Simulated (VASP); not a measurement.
# CsPbCl3 (a cell with a defect) in VASP: single point with r2SCAN

Aim: the single point of CsPbCl3 (a cell with a defect) with r2SCAN.

Everything below comes from runs of VASP 6.6.1. Logs are shortened: lines on timing, memory, paths and dates and some standing lists are left out, and cuts for length are marked.

### Step 1. The cell of the first run

The cell holds a defect, 40 atoms: a = 11.234 Å, b = 11.234 Å, c = 11.234 Å, α = 90.00°, β = 90.00°, γ = 90.00°.

### Step 2. Single point, r2SCAN

POSCAR reads:

```
CsPbCl3
1.0
   11.2343380000      0.0000000000      0.0000000000
    0.0000000000     11.2343380000      0.0000000000
    0.0000000000      0.0000000000     11.2343380000
Pb Cs Cl
8 8 24
Direct
    0.0277440000      0.0433430000      0.1138880000
    0.2481290000      0.2630030000      0.7584010000
    0.2392990000      0.7466770000      0.2309250000
    0.2400790000      0.7669260000      0.7448500000
    0.7486200000      0.2280660000      0.2541560000
    0.7494850000      0.2501170000      0.7568560000
    0.7499280000      0.7318890000      0.2407850000
    0.7547580000      0.7585270000      0.7413450000
    0.0004290000      0.0384490000      0.5284590000
    0.9886390000      0.4624790000      0.0099830000
    0.9916900000      0.5055700000      0.5192770000
    0.5093240000      0.9889480000      0.9667700000
    0.4963250000      0.9392830000      0.4831700000
    0.5179350000      0.5462550000      0.9794260000
    0.5001380000      0.5018140000      0.5731790000
    0.3010010000      0.2769900000      0.2525650000
    0.1822520000      0.1914910000      0.9996240000
    0.2534880000      0.3298860000      0.5270880000
    0.1974370000      0.8481320000      0.0073690000
    0.2755770000      0.7138470000      0.5057130000
    0.8045560000      0.1867680000      0.0085940000
    0.7345570000      0.2855440000      0.5089200000
    0.7540740000      0.7746900000      0.9926170000
    0.7162760000      0.7079320000      0.4941270000
    0.0038420000      0.2473390000      0.2584720000
    0.9977090000      0.2717640000      0.7289210000
    0.9930400000      0.6782100000      0.2528390000
    0.9983780000      0.7690400000      0.6864430000
    0.5345680000      0.1151580000      0.2367070000
    0.5013430000      0.2782970000      0.8068800000
    0.4935780000      0.7714360000      0.2088880000
    0.4981160000      0.7560840000      0.7572570000
    0.1873390000      0.9978650000      0.2918930000
    0.2723590000      0.0152850000      0.6901340000
    0.2611250000      0.5312180000      0.1262540000
    0.2445400000      0.5175410000      0.7947990000
    0.8261560000      0.9823340000      0.2819890000
    0.7240740000      0.0055060000      0.6997800000
    0.7188400000      0.4829170000      0.2005760000
    0.7588770000      0.5051370000      0.7758640000
```

INCAR.step1 reads:

```
SYSTEM = CsPbCl3
ALGO = Normal ; EDIFF = 1E-5
ENCUT = 440 ; GGA = PE
GGA_COMPAT = .False. ; ISMEAR = -1
ISYM = 0 ; LASPH = .True.
LCHARG = .False. ; LREAL = Auto
LWAVE = .True. ; NBANDS = 202
NELM = 120 ; PREC = Accurate
SIGMA = 0.05
```

INCAR.step2 reads:

```
SYSTEM = CsPbCl3
ALGO = Normal ; EDIFF = 1E-6
ENCUT = 440 ; GGA_COMPAT = .False.
ISIF = 2 ; ISMEAR = -1
ISTART = 1 ; ISYM = 0
LASPH = .True. ; LCHARG = .False.
LMIXTAU = .True. ; LREAL = Auto
LWAVE = .False. ; METAGGA = R2SCAN
NBANDS = 202 ; NELM = 120
PREC = Accurate ; SIGMA = 0.05
```

KPOINTS reads:

```
Automatic mesh
0
Gamma
  1 1 1
  0.25 0.25 0.25
```

Potentials or basis: VASP PAW PBE potentials, release 64 (Pb_d, Cs_sv, Cl).

Started as:

```bash
$ cat potpaw_PBE.64/Pb_d/POTCAR potpaw_PBE.64/Cs_sv/POTCAR potpaw_PBE.64/Cl/POTCAR > POTCAR
$ cp INCAR.step1 INCAR
$ mpirun -np 1 vasp_std > vasp.out
$ cp INCAR.step2 INCAR
$ mpirun -np 1 vasp_std > vasp.out
```

OUTCAR:

```text
SYSTEM = CsPbCl3
   EDIFF = 1E-6
   ENCUT = 440
   ISIF = 2
   ISMEAR = -1
   ISTART = 1
   ISYM = 0
   LASPH = .True.
   LREAL = Auto
   METAGGA = R2SCAN
   NELM = 120
   PREC = Accurate

 ion  position               nearest neighbor table
   1  0.028  0.043  0.114-  17 2.73  33 2.73  25 2.82  37 3.03  19 3.14  21 3.21   5 4.08
   2  0.248  0.263  0.758-  18 2.71  26 2.83  36 2.89  34 2.90  30 2.90  17 2.92
   3  0.239  0.747  0.231-  35 2.70  19 2.80  31 2.88  27 2.88  33 2.96  20 3.14
   4  0.240  0.767  0.745-  20 2.78  28 2.79  36 2.86  34 2.88  32 2.90  19 3.12
   5  0.749  0.228  0.254-  29 2.73  21 2.87  25 2.88  37 2.91  22 2.94  39 2.94   1 4.08
   6  0.749  0.250  0.757-  26 2.82  22 2.82  38 2.84  30 2.86  40 2.87  21 2.98
   7  0.750  0.732  0.241-  27 2.80  23 2.83  39 2.85  24 2.88  31 2.94  37 2.98
   8  0.755  0.759  0.741-  28 2.81  23 2.83  38 2.83  24 2.87  40 2.87  32 2.89
   9  0.000  0.038  0.528-
  10  0.989  0.462  0.010-
  11  0.992  0.506  0.519-
  12  0.509  0.989  0.967-
  13  0.496  0.939  0.483-
  14  0.518  0.546  0.979-
  15  0.500  0.502  0.573-
  16  0.301  0.277  0.253-
  17  0.182  0.191  1.000-   1 2.73   2 2.92
  18  0.253  0.330  0.527-   2 2.71
  19  0.197  0.848  0.007-   3 2.80   4 3.12   1 3.14
  20  0.276  0.714  0.506-   4 2.78   3 3.14
  21  0.805  0.187  0.009-   5 2.87   6 2.98   1 3.21
  22  0.735  0.286  0.509-   6 2.82   5 2.94
  23  0.754  0.775  0.993-   8 2.83   7 2.83
  24  0.716  0.708  0.494-   8 2.87   7 2.88
  25  0.004  0.247  0.258-   1 2.82   5 2.88
  26  0.998  0.272  0.729-   6 2.82   2 2.83
  27  0.993  0.678  0.253-   7 2.80   3 2.88
  28  0.998  0.769  0.686-   4 2.79   8 2.81
  29  0.535  0.115  0.237-   5 2.73
  30  0.501  0.278  0.807-   6 2.86   2 2.90
  31  0.494  0.771  0.209-   3 2.88   7 2.94
  32  0.498  0.756  0.757-   8 2.89   4 2.90
  33  0.187  0.998  0.292-   1 2.73   3 2.96
  34  0.272  0.015  0.690-   4 2.88   2 2.90
  35  0.261  0.531  0.126-   3 2.70
  36  0.245  0.518  0.795-   4 2.86   2 2.89
  37  0.826  0.982  0.282-   5 2.91   7 2.98   1 3.03
  38  0.724  0.006  0.700-   8 2.83   6 2.84
  39  0.719  0.483  0.201-   7 2.85   5 2.94
  40  0.759  0.505  0.776-   8 2.87   6 2.87

IMPORTANT INFORMATION: All symmetrisations will be switched off!
NOSYMM: (Re-)initialisation of all symmetry stuff for point group C_1.

----------------------------------------------------------------------------------------

                                     Primitive cell

  volume of cell :    1417.8897

  direct lattice vectors                    reciprocal lattice vectors
    11.234338000  0.000000000  0.000000000     0.089012811  0.000000000  0.000000000
     0.000000000 11.234338000  0.000000000     0.000000000  0.089012811  0.000000000
     0.000000000  0.000000000 11.234338000     0.000000000  0.000000000  0.089012811

  length of vectors
    11.234338000 11.234338000 11.234338000     0.089012811  0.089012811  0.089012811

  position of ions in fractional coordinates (direct lattice)
     0.027744000  0.043343000  0.113888000
     0.248129000  0.263003000  0.758401000
     0.239299000  0.746677000  0.230925000
     0.240079000  0.766926000  0.744850000
     0.748620000  0.228066000  0.254156000
     0.749485000  0.250117000  0.756856000
[... 32 lines left out ...]
     0.718840000  0.482917000  0.200576000
     0.758877000  0.505137000  0.775864000

  ion indices of the primitive-cell ions
   primitive index   ion index
                 1           1
                 2           2
                 3           3
                 4           4
                 5           5
                 6           6
[... 32 lines left out ...]
                39          39
                40          40

----------------------------------------------------------------------------------------

 KPOINTS: Automatic mesh

Automatic generation of k-mesh.
 Grid dimensions read from file:
 generate k-points for:    1    1    1

 Generating k-lattice:

  Cartesian coordinates                     Fractional coordinates (reciprocal lattice)
     0.089012811  0.000000000  0.000000000     1.000000000  0.000000000  0.000000000
     0.000000000  0.089012811  0.000000000     0.000000000  1.000000000  0.000000000
     0.000000000  0.000000000  0.089012811     0.000000000  0.000000000  1.000000000

  Length of vectors
     0.089012811  0.089012811  0.089012811

  Shift w.r.t. Gamma in fractional coordinates (k-lattice)
     0.250000000  0.250000000  0.250000000

 Subroutine IBZKPT returns following result:
 ===========================================

 Found      4 irreducible k-points:

 Following reciprocal coordinates:
            Coordinates               Weight
  0.250000  0.250000  0.250000      2.000000
 -0.250000  0.250000  0.250000      2.000000
 -0.250000 -0.250000  0.250000      2.000000
  0.250000 -0.250000  0.250000      2.000000
   k-points           NKPTS =      4   k-points in BZ     NKDIM =      4   number of bands    NBANDS=    202
   number of dos      NEDOS =    301   number of ions     NIONS =     40
   total plane-waves  NPLWV = 512000
   dimension x,y,z NGX =    80 NGY =   80 NGZ =   80
   dimension x,y,z NGXF=   160 NGYF=  160 NGZF=  160
   ions per type =               8   8  24
   NGX,Y,Z   is equivalent  to a cutoff of  11.84, 11.84, 11.84 a.u.
   NGXF,Y,Z  is equivalent  to a cutoff of  23.68, 23.68, 23.68 a.u.
 SYSTEM =  CsPbCl3
   PREC   = accura    normal or accurate (medium, high low for compatibility)
   ISTART =      1    job   : 0-new  1-cont  2-samecut
   ICHARG =      0    charge: 1-file 2-atom 10-const
   ISPIN  =      1    spin polarized calculation?
   LNONCOLLINEAR =      F non collinear calculations
   LSORBIT =      F    spin-orbit coupling
   LASPH  =      T    aspherical Exc in radial PAW
   ENCUT  =  440.0 eV  32.34 Ry    5.69 a.u.  19.21 19.21 19.21*2*pi/ulx,y,z
   NELM   =    120;   NELMIN=  2; NELMDL=  0     # of ELM steps
   EDIFF  = 0.1E-05   stopping-criterion for ELM
   LREAL  =      T    real-space projection
   EDIFFG = 0.1E-04   stopping-criterion for IOM
   NSW    =      0    number of steps for IOM
   IBRION =     -1    ionic relax: 0-MD 1-quasi-New 2-CG
   NFREE  =      0    steps in history (QN), initial steepest desc. (CG)
   ISIF   =      2    stress and relaxation
   ISYM   =      0    0-nonsym 1-usesym 2-fastsym
   POTIM  = 0.5000    time-step for ionic-motion
   TEBEG  =    0.0;   TEEND  =   0.0 temperature during run
   PSTRESS=    0.0 pullay stress
   NELECT =     352.0000    total number of electrons
   NUPDOWN=      -1.0000    fix difference up-down
   EMIN   =  10.00;   EMAX   =-10.00  energy-range for DOS
   EFERMI =   0.00;   METHOD = LEGACY
   ISMEAR =    -1;   SIGMA  =   0.05  broadening in eV -4-tet -1-fermi 0-gaus
   EFERMI_NEDOS =   21; number of points for ismear=-14 and -15
   IALGO  =     38    algorithm
   IMIX   =      4    mixing-type and parameters
     AMIX     =   0.40;   BMIX     =  1.00
     AMIX_MAG =   1.60;   BMIX_MAG =  1.00
  volume/ion in A,a.u.               =      35.45       239.21
  Fermi-wavevector in a.u.,A,eV,Ry     =   1.028904  1.944347 14.403721  1.058644
  Thomas-Fermi vector in A             =   2.162924
   LORBIT       =      0    0 simple, 1 ext, 2 COOP (PROOUT), +10 PAW based schemes
   METAGGA = R2SCAN    functional components
   LHFCALC =     F    Hartree Fock is set to
   AEXX    =    0.0000 exact exchange contribution
   IVDW    =     0    specifies the selected vdW correction
   LEPSILON=     F    determine dielectric tensor
   LRPA    =     F    only Hartree local field effects (RPA)
 non-spin polarized calculation
  energy-cutoff  :      440.00
  volume of cell :     1417.89
 maximum number of plane-waves:     29725
 NGX is ok and might be reduce to    80

 number of electron     351.9999999 magnetization

 Free energy of the ion-electron system (eV)
  ---------------------------------------------------
  ext. energy  EPLUGINS =         0.00000000
  ---------------------------------------------------
  free energy    TOTEN  =      -864.81473538 eV

  energy without entropy =     -864.81473538  energy(sigma->0) =     -864.81473538

 E-fermi :   1.3627     XC(G=0):  -8.1882

 val. band max:        0.1548446762   @ k =  -0.2500   0.2500   0.2500
 cond. band min:       4.0728220580   @ k =  -0.2500   0.2500   0.2500
 fundamental gap:      3.9179773818
 Fermi energy:         1.3627304755

 k-point     1 :       0.2500    0.2500    0.2500
  band No.  band energies     occupation
      1     -20.2429      2.00000
      2     -20.2226      2.00000
      3     -20.1871      2.00000
      4     -20.1595      2.00000
      5     -20.1405      2.00000
      6     -20.1100      2.00000
[... 180 lines left out ...]
    187       4.9096      0.00000
    188       5.1807      0.00000

 k-point     2 :      -0.2500    0.2500    0.2500
  band No.  band energies     occupation
      1     -20.2429      2.00000
      2     -20.2226      2.00000
      3     -20.1871      2.00000
      4     -20.1595      2.00000
      5     -20.1405      2.00000
      6     -20.1100      2.00000
[... 180 lines left out ...]
    187       4.9349      0.00000
    188       5.1634      0.00000

 k-point     3 :      -0.2500   -0.2500    0.2500
  band No.  band energies     occupation
      1     -20.2429      2.00000
      2     -20.2226      2.00000
      3     -20.1871      2.00000
      4     -20.1595      2.00000
      5     -20.1405      2.00000
      6     -20.1100      2.00000
[... 180 lines left out ...]
    187       4.9633      0.00000
    188       5.1783      0.00000

 k-point     4 :       0.2500   -0.2500    0.2500
  band No.  band energies     occupation
      1     -20.2429      2.00000
      2     -20.2226      2.00000
      3     -20.1871      2.00000
      4     -20.1595      2.00000
      5     -20.1405      2.00000
      6     -20.1100      2.00000
[... 180 lines left out ...]
    187       4.9194      0.00000
    188       5.1720      0.00000
 [bands above 188 left out]

------------------------ aborting loop because EDIFF is reached ----------------------------------------

  FORCE on cell =-STRESS in cart. coord.  units (eV):
  Direction    XX          YY          ZZ          XY          YZ          ZX
  --------------------------------------------------------------------------------------
  -------------------------------------------------------------------------------------
  Total        6.6692829      4.8530724      6.0997315      0.0591617      0.3936486     -0.2128825
  in kB        7.5361106      5.4838415      6.8925328      0.0668511      0.4448124     -0.2405516
  external PRESSURE =       6.6374950 kB  Pullay stress =       0.0000000 kB

 VOLUME and BASIS-vectors are now :
 -----------------------------------------------------------------------------
  energy-cutoff  :      440.00
  volume of cell :     1417.89
      direct lattice vectors                 reciprocal lattice vectors
    11.234338000  0.000000000  0.000000000     0.089012811  0.000000000  0.000000000
     0.000000000 11.234338000  0.000000000     0.000000000  0.089012811  0.000000000
     0.000000000  0.000000000 11.234338000     0.000000000  0.000000000  0.089012811

 POSITION                                       TOTAL-FORCE (eV/Angst)
 -----------------------------------------------------------------------------------
      0.31169      0.48693      1.27946        -0.069224     -0.106879     -0.104683
      2.78757      2.95466      8.52013         0.017132     -0.019638      0.027015
      2.68837      8.38842      2.59429         0.014436     -0.014194      0.071520
      2.69713      8.61591      8.36790        -0.011992      0.007703      0.071001
      8.41025      2.56217      2.85527        -0.026698      0.027900      0.022493
      8.41997      2.80990      8.50278        -0.000246     -0.022880      0.040870
[... 32 lines left out ...]
      8.07569      5.42525      2.25334        -0.011812     -0.019651      0.027429
      8.52548      5.67488      8.71632         0.026262      0.006063      0.012898
 -----------------------------------------------------------------------------------
    total drift:                                0.004317      0.005677     -0.008385

  FREE ENERGIE OF THE ION-ELECTRON SYSTEM (eV)
  ---------------------------------------------------
  free  energy   TOTEN  =      -864.8147353839 eV

  energy  without entropy=     -864.8147353839  energy(sigma->0) =     -864.81473538
```

Run time: 3.2 h. Hardware: 1 thread of Intel Xeon 8259CL, shared host; peak memory 1.4 GiB.

Results:

```
Free energy            : -864.8147 eV
Pressure               : 0.7 GPa
Largest force          : 0.165 eV/Å
Band gap on the k mesh : 3.92 eV
```

Forces in eV/Å, atoms in the order of the input:
```
Pb  -0.069 -0.107 -0.105
Pb   0.017 -0.020  0.027
Pb   0.014 -0.014  0.072
Pb  -0.012  0.008  0.071
Pb  -0.027  0.028  0.022
Pb   0.000 -0.023  0.041
Pb  -0.020  0.040  0.021
Pb   0.014  0.005 -0.003
Cs  -0.011  0.013  0.000
Cs  -0.030  0.034 -0.051
Cs  -0.014 -0.013 -0.044
Cs  -0.040  0.034 -0.039
Cs   0.009  0.059 -0.005
Cs  -0.001 -0.036 -0.013
Cs   0.015 -0.023 -0.059
Cs   0.090  0.045  0.023
Cl   0.031 -0.013 -0.023
Cl  -0.032 -0.028 -0.033
Cl   0.017 -0.012 -0.067
Cl  -0.031 -0.039 -0.054
Cl  -0.034 -0.019 -0.046
Cl  -0.012  0.010 -0.023
Cl   0.071  0.039  0.020
Cl   0.029 -0.018 -0.023
Cl   0.018  0.110  0.079
Cl   0.010  0.008  0.026
Cl   0.018 -0.002  0.007
Cl   0.007  0.009  0.008
Cl  -0.020 -0.048 -0.005
Cl  -0.006 -0.020  0.037
Cl  -0.008  0.005 -0.003
Cl  -0.002  0.015 -0.005
Cl   0.083  0.004  0.069
Cl   0.019  0.018 -0.010
Cl  -0.017  0.001 -0.019
Cl  -0.032  0.003  0.023
Cl  -0.047 -0.043  0.057
Cl  -0.013  0.000 -0.016
Cl  -0.012 -0.020  0.027
Cl   0.026  0.006  0.013
```

Caveat: the PAW data sets were made with another functional, which shifts forces and pressure a little; spin-orbit coupling is left out, which moves the levels of the heavy elements.
